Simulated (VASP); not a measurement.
## ZrTi2N3: single point with PBE

The system is ZrTi2N3.

```
Zr Ti N
1.0
     3.09160    0.00000    0.00000
    -1.54580    2.67740    0.00000
     0.00000    0.00000    7.56348
Zr Ti N
1 2 3
Direct
  0.00000 0.00000 0.00000
  0.33333 0.66667 0.65861
  0.66667 0.33333 0.34139
  0.66667 0.33333 0.81716
  0.00000 0.00000 0.50000
  0.33333 0.66667 0.18284
```

* Program: VASP 6.6.1
* Task: single point
* Functional: PBE
* Potentials or basis: VASP PAW PBE potentials, release 64 (Zr_sv, Ti_sv, N)
* Cutoff: 520 eV
* k mesh: 12 × 12 × 6
* Occupations: gaussian, width 0.1 eV
* Spin: no spin polarisation
* Dipole correction: no
* Further INCAR settings: ALGO = Normal; EDIFF = 1e-07; NBANDS = 34

```yaml
Pressure: 0.4 GPa
Largest_force: 0.014 eV/Å
Band_gap_on_the_k_mesh: zero (an odd number of electrons rules out a gap without spin polarisation)
```

Forces in eV/Å, atoms in the order of the input:
```
Zr   0.000  0.000  0.000
Ti   0.000  0.000 -0.003
Ti   0.000  0.000  0.003
N    0.000  0.000  0.014
N    0.000  0.000  0.000
N    0.000  0.000 -0.014
```

Stress tensor (GPa, compression positive):
```
0.43 0.00 0.00
0.00 0.43 0.00
0.00 0.00 0.34
```

Levels at points of the mesh, in eV from the Fermi level:
| k point | band 24 | band 25 | band 26 | band 27 | band 28 | band 29 |
| --- | --- | --- | --- | --- | --- | --- |
| (0.00, 0.00, 0.00) | -2.14 | -0.54 | -0.54 | -0.54 | 0.79 | 0.79 |
| (0.50, 0.00, 0.00) | -3.16 | -3.10 | 0.66 | 0.68 | 1.55 | 1.78 |
| (0.00, 0.00, 0.50) | -3.42 | -0.17 | -0.17 | 0.17 | 0.19 | 0.35 |
| (0.50, 0.00, 0.50) | -3.81 | -1.46 | -1.34 | 1.53 | 1.71 | 1.93 |

Wall time 3.2 min on 1 thread of Intel(R) Xeon(R) Platinum 8488C (Sapphire Rapids), on a shared host, peak memory 0.32 GiB.

Caveat: an odd number of electrons without spin polarisation forces a metal; a magnetic or distorted state may lie lower.
